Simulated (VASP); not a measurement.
Crystal: Te.

```xyz
1
Lattice="3.0600 0.0000 0.0000 0.0000 3.0600 0.0000 0.0000 0.0000 3.0600" Properties=species:S:1:pos:R:3 pbc="T T T"
Te    0.0000    0.0000    0.0000
```

This isn't the form of Te at room conditions, which is trigonal, of chains.

```yaml
Program: VASP 6.6.1
Task: relaxation of cell and atoms
Functional: PBEsol
Potentials_or_basis: VASP PAW PBE potentials, release 64 (Te)
Cutoff: 600 eV
k_mesh: 15 × 15 × 15
Occupations: fermi-dirac, width 0.05 eV
Spin: no spin polarisation
```

At the start: pressure 6.2 GPa; volume 28.65 Å³/atom.

Problem. Where does the relaxation end?

Solution. Over 3 steps the energy falls by 45.9 meV/atom and the volume is 31.25 Å³/atom (+9.1 %); space group Pm-3m (No. 221, to 0.1 Å) before and after.

Step by step:
| step | energy change (eV) | largest force (eV/Å) | pressure (GPa) | volume (Å³) |
| --- | --- | --- | --- | --- |
| 1 | 0.0000 | 0.0000 | 6.20 | 28.65 |
| 2 | -0.0195 | 0.0000 | -3.48 | 33.50 |
| 3 | -0.0459 | 0.0000 | -0.03 | 31.25 |

Final structure:
```xyz
1
Lattice="3.1497 0.0000 0.0000 0.0000 3.1497 0.0000 0.0000 0.0000 3.1497" Properties=species:S:1:pos:R:3 pbc="T T T"
Te    0.0000    0.0000    0.0000
```

Caveat: the PAW data sets were made with another functional, which shifts forces and pressure a little.

The PBEsol cell relaxation behind this took 19 s on one MPI rank of AMD EPYC 9R45 (Zen 5). Command: `mpirun -np 1 vasp_std > vasp.out`. The host was shared with other jobs.
